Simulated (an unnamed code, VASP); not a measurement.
## Ag: VASP beside the unnamed code

File INCAR:

```
PREC     = Accurate       # precision mode
ENCUT    = 520            # plane-wave cutoff, eV
EDIFF    = 1E-6           # SCF threshold, eV
ISMEAR   = -1             # smearing method
SIGMA    = 0.05           # smearing width, eV
LREAL    = F              # projectors in reciprocal space
LASPH    = T              # aspherical terms in the spheres
NELM     = 100            # most SCF steps
ALGO     = Normal         # electronic algorithm
ISIF     = 2              # what is computed and relaxed
LWAVE    = F              # write WAVECAR
LCHARG   = F              # write CHGCAR
LDIPOL   = T            
IDIPOL   = 3            
DIPOL    = 0.5 0.5 0.500
GGA      = PE             # functional
NBANDS   = 24             # bands
```

Contents of KPOINTS:

```
regular mesh
0
Gamma
  14 14 1
```

POSCAR

```
Ag
1.0
    2.9322829450      0.0000000000      0.0000000000
   -1.4661414725      2.5394315215      0.0000000000
    0.0000000000      0.0000000000     20.7884000000
Ag
3
Direct
    0.1666666665      0.3333333335      0.3848300496
    0.5000000005      0.9999999995      0.4999999997
    0.8333333335      0.6666666665      0.6151699504
```

Input for the unnamed code:

```yaml
crystal:
  lattice:
    - [2.932282945, 0.0, 0.0]
    - [-1.4661414725, 2.5394315215, 0.0]
    - [0.0, 0.0, 20.7884]
  atoms:
    - { symbol: Ag, position: [0.1666666665, 0.3333333335, 0.3848300496] }
    - { symbol: Ag, position: [0.5000000005, 0.9999999995, 0.4999999997] }
    - { symbol: Ag, position: [0.8333333335, 0.6666666665, 0.6151699504] }
kpoints:
  mp_grid: { grid: [14, 14, 1] }
scf:
  occupations: { method: fermi_dirac, width: 0.05 }
hamiltonian:
  xc: pbe
  pseudopotentials: { kind: paw }
output:
  forces: true
  stress: true
  eigenvalues: true
  populations: true
efield:
  axis: 3
  amplitude: 0
  dipole_correction: true
```

Alike in both runs: task single point; functional PBE; k mesh 14 × 14 × 1; occupations fermi-dirac, width 0.05 eV; no spin polarisation.

|  | VASP | unnamed code |
| --- | --- | --- |
| version | VASP 6.6.1 | unnamed code |
| potentials or method | VASP PAW PBE potentials, release 64 (Ag) | PAW with the unnamed code's default frozen-core files, scalar-relativistic |
| plane-wave cutoff (eV) | 520 | 420 |
| valence electrons in the cell | 33 | 57 |

```tsv
	VASP	unnamed code	unnamed code less VASP
rms of the force components (eV/Å)	0.021	0.020	-0.0013
```

Atom by atom the forces differ by 0.001 eV/Å (rms over components). VASP's potentials hold 33 valence electrons a cell and the unnamed code's 57, so a difference there can come from the potentials and not from the codes.

Time and hardware:

|  | VASP | unnamed code |
| --- | --- | --- |
| wall time | not given | 6.3 s |
| run on | 1 core | 1 thread |
| processor | Intel Xeon 6975P-C (Granite Rapids) | Intel Xeon 6975P-C (Granite Rapids) |
| launch command | `mpirun -np 1 vasp_std > vasp.out` | `dft run input.yaml --threads 1 --pin off --max-ram 3584MiB --backend cpu --events-out ev --progress --plain --runs-dir out` |

Each time is that of a single run on a shared host, so it is rough. A run may also have computed things that aren't shown. The unnamed code was a development build.
